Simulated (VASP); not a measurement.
Crystal: Na3AlO3.

```
Na Al O
1.0
     5.41332    0.00000    0.00000
    -2.70666    4.68807    0.00000
     0.00000    0.00000    4.08682
Na Al O
3 1 3
Direct
  0.50000 0.00000 0.00000
  0.00000 0.50000 0.00000
  0.50000 0.50000 0.00000
  0.00000 0.00000 0.00000
  0.00000 0.00000 0.50000
  0.33333 0.66667 0.50000
  0.66667 0.33333 0.50000
```

The cell was generated, and may not be a known phase.

```yaml
Program: VASP 6.6.1
Task: relaxation of cell and atoms
Functional: PBE
Potentials_or_basis: VASP PAW PBE potentials, release 64 (Na_pv, Al, O)
Cutoff: 600 eV
k_mesh: 3 × 3 × 3
Occupations: gaussian, width 0.15 eV
Spin: no spin polarisation
```

At the start: pressure -1.1 GPa; volume 14.82 Å³/atom.

Question: Where does the relaxation end?

Answer: Over 9 steps the energy falls by 816.8 meV/atom and the volume is 16.82 Å³/atom (+13.5 %); space group P6/mmm (No. 191, to 0.1 Å) before and after.

Step by step:
```csv
step,energy change (eV),largest force (eV/Å),pressure (GPa),volume (Å³)
1,0.0000,0.0000,-1.09,103.72
2,-5.2362,0.0000,5.16,99.42
3,-5.2922,0.0000,7.64,98.66
4,-5.2849,0.0000,8.28,98.48
5,-5.6389,0.0000,2.28,109.32
6,-5.6889,0.0000,-1.55,119.48
7,-5.6973,0.0000,-0.63,116.72
8,-5.7144,0.0000,0.17,118.07
9,-5.7173,0.0000,-0.06,117.71
```

Final structure:
```
Na Al O
1.0
     6.43105    0.00000    0.00000
    -3.21553    5.56945    0.00000
     0.00000    0.00000    3.28641
Na Al O
3 1 3
Direct
  0.50000 0.00000 0.00000
  0.00000 0.50000 0.00000
  0.50000 0.50000 0.00000
  0.00000 0.00000 0.00000
  0.00000 0.00000 0.50000
  0.33333 0.66667 0.50000
  0.66667 0.33333 0.50000
```

Caveat: the k points lie up to 0.64 Å⁻¹ apart in the final cell; a cell axis changed by over 15 % at a fixed basis, so the end point is rough.

The PBE cell relaxation behind this (7 atoms in its input) took 3 min of wall time on one MPI rank of Intel Xeon 8481C. Command: `mpirun -np 1 vasp_std > vasp.out`. The host was shared with other jobs.
